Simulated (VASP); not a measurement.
Write the native input for VASP 6.6.1 that does the following.

| Item | Value |
| --- | --- |
| Task | single point |
| Functional | PBEsol |
| Potentials or basis | VASP PAW PBE potentials, release 64 (Ac, Se) |
| Cutoff | 500 eV |
| k mesh | 6 × 6 × 6 |
| Occupations | gaussian, width 0.05 eV |
| Spin | no spin polarisation |
| Dipole correction | no |
| Further INCAR settings | ALGO = Normal; EDIFF = 1e-06; NBANDS = 16 |

The structure of AcSe lies in POSCAR:

```
AcSe
1.0
    0.0000000000      3.3088180443      3.3088180443
    3.3088180443      0.0000000000      3.3088180443
    3.3088180443      3.3088180443      0.0000000000
Ac Se
1 1
Direct
    0.5000000000      0.5000000000      0.5000000000
    0.0000000000      0.0000000000      0.0000000000
```

These files were run (other wordings do the same):

INCAR

```
SYSTEM = AcSe
PREC = Accurate
ENCUT = 500
EDIFF = 1E-6
ISMEAR = 0
SIGMA = 0.05
LREAL = .False.
LASPH = .True.
NELM = 200
ALGO = Normal
ISIF = 2
LWAVE = .False.
LCHARG = .False.
GGA = PS
NBANDS = 16
GGA_COMPAT = .False.
LMAXMIX = 6
```

KPOINTS

```
Automatic mesh
0
Gamma
  6 6 6
  0 0 0
```

Potentials or basis: VASP PAW PBE potentials, release 64 (Ac, Se).

Launch:

```console
$ cat potpaw_PBE.64/Ac/POTCAR potpaw_PBE.64/Se/POTCAR > POTCAR
$ mpirun -np 1 vasp_std > vasp.out
```

It gave:

```json
{
  "Pressure": "-8.2 GPa",
  "Band gap on the k mesh": "zero (an odd number of electrons rules out a gap without spin polarisation)"
}
```

Caveat: the cell stands under tension; the PAW data sets were made with another functional, which shifts forces and pressure a little; spin-orbit coupling is left out, which moves the levels of the heavy elements; an odd number of electrons without spin polarisation forces a metal; a magnetic or distorted state may lie lower.

Run time: 12 s on 1 thread of Intel(R) Xeon(R) 6975P-C (Granite Rapids), on a shared host, peak memory 0.21 GiB.
